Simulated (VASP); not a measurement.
GaH, 4 atoms in the cell. It takes space group P6/mmm (No. 191, hexagonal). The conventional cell has a = 2.785 Å, b = 2.785 Å, c = 3.538 Å, α = 90.00°, β = 90.00°, γ = 120.00°. Ga (site symmetry 6/mmm) has 2 H at 1.77 Å within 2.3 Å. H (site symmetry 6/mmm) has 2 Ga at 1.77 Å within 2.3 Å. 

```yaml
Program: VASP 6.6.1
Task: single point
Functional: PBE
Potentials_or_basis: VASP PAW PBE potentials, release 64 (Ga_d, H)
Cutoff: 520 eV
k_mesh: 8 × 6 × 4
Occupations: gaussian, width 0.2 eV
Spin: no spin polarisation
Dipole_correction: no
Further_INCAR_settings: ALGO = Normal; EDIFF = 1e-07; NBANDS = 22
```

Potentials or basis: VASP PAW PBE potentials, release 64 (Ga_d, H).

The run is started by

```bash
$ cat potpaw_PBE.64/Ga_d/POTCAR potpaw_PBE.64/H/POTCAR > POTCAR
$ mpirun -np 1 vasp_std > vasp.out
```

Hardware: 1 thread of Intel Xeon 8259CL (shared host).

Problem. Estimate the wall time of this run.

Solution. Wall time 83 s on 1 thread of Intel Xeon 8259CL, with other jobs on the host, peak memory 0.19 GiB. Counts: scf iterations 14, k points 60.
